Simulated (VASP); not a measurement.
Runs of VASP 6.6.1 on BaF2. The structure is that of space group Fm-3m (No. 225), or close to it. The cells are those of the table. 

| level | spin | cell | k mesh | cutoff (eV) | smearing | gap on the mesh (eV) | pressure (GPa) | moment (μB) |
| --- | --- | --- | --- | --- | --- | --- | --- | --- |
| PBE | off | a = 4.555 Å, angles 60.0°, 3 atoms | 4 × 4 × 4 | 600 | gaussian 0.01 eV | 6.27 | -3.5 | - |
| PBE | off | a = 4.468 Å, angles 60.0°, 3 atoms | 4 × 4 × 4 | 600 | gaussian 0.01 eV | 6.52 | (a) | - |
| r2SCAN | non-collinear, zero start, SOC | a = 4.468 Å, angles 60.0°, 3 atoms | 8 × 8 × 8 | 660 | gaussian 0.01 eV | - | -2.5 | 0.00 |
| PBE | off | a = 4.424 Å, angles 60.0°, 3 atoms | 8 × 8 × 8 | 600 | fermi-dirac 0.02 eV | 6.65 | 0.6 | - |
| PBE | off | a = 4.292 Å, angles 60.0°, 3 atoms | 8 × 8 × 8 | 600 | fermi-dirac 0.02 eV | 7.04 | 7.0 | - |
| PBE | off | a = 4.249 Å, angles 60.0°, 3 atoms | 8 × 8 × 8 | 600 | fermi-dirac 0.02 eV | 7.16 | 9.9 | - |
| PBE | off | a = 4.249 Å, angles 60.0°, 3 atoms | 4 × 4 × 4 | 600 | gaussian 0.01 eV | 7.16 | 9.9 | - |
| PBE | off | a = 4.336 Å, angles 60.0°, 3 atoms | 4 × 4 × 4 | 600 | gaussian 0.01 eV | 6.91 | (b) | - |
| r2SCAN | non-collinear, zero start, SOC | a = 4.511 Å, angles 60.0°, 3 atoms | 8 × 8 × 8 | 660 | gaussian 0.01 eV | - | -3.8 | 0.00 |
| PBE | off | a = 4.424 Å, angles 60.0°, 3 atoms | 4 × 4 × 4 | 600 | gaussian 0.01 eV | 6.65 | 0.6 | - |
| PBE | off | a = 4.205 Å, angles 60.0°, 3 atoms | 4 × 4 × 4 | 600 | gaussian 0.01 eV | 7.29 | 13.2 | - |
| PBE | off | a = 4.511 Å, angles 60.0°, 3 atoms | 4 × 4 × 4 | 600 | gaussian 0.01 eV | 6.39 | (c) | - |

Alike in all rows: task single point; potentials or basis VASP PAW PBE potentials, release 64 (Ba_sv, F).

Q: Fill in the values left out.

A: (a) -1.0; (b) 4.6; (c) -2.3.

Caveats: some runs use coarse meshes; spin-orbit coupling is left out, which moves the levels of the heavy elements (at least some runs); the PAW data sets were made with another functional, which shifts forces and pressure a little (at least some runs); the cell stands under pressure (at least some runs); the cell stands under tension (at least some runs).

A k mesh can miss the band edges, and rows without SOC leave out spin-orbit coupling on Ba.

Wall times with 3 atoms in the input: PBE single point (10 runs), 17 to 43 s each on one MPI rank of Intel Xeon 6975P-C (Granite Rapids); r2SCAN single point with spin-orbit coupling (2 runs), 45 to 51 min each on one MPI rank of virtual AMD Turin. Launch command of the longest: `mpirun -np 1 vasp_ncl > vasp.out`. The times give a sense of scale, and aren't a controlled comparison. The hosts were shared with other jobs.
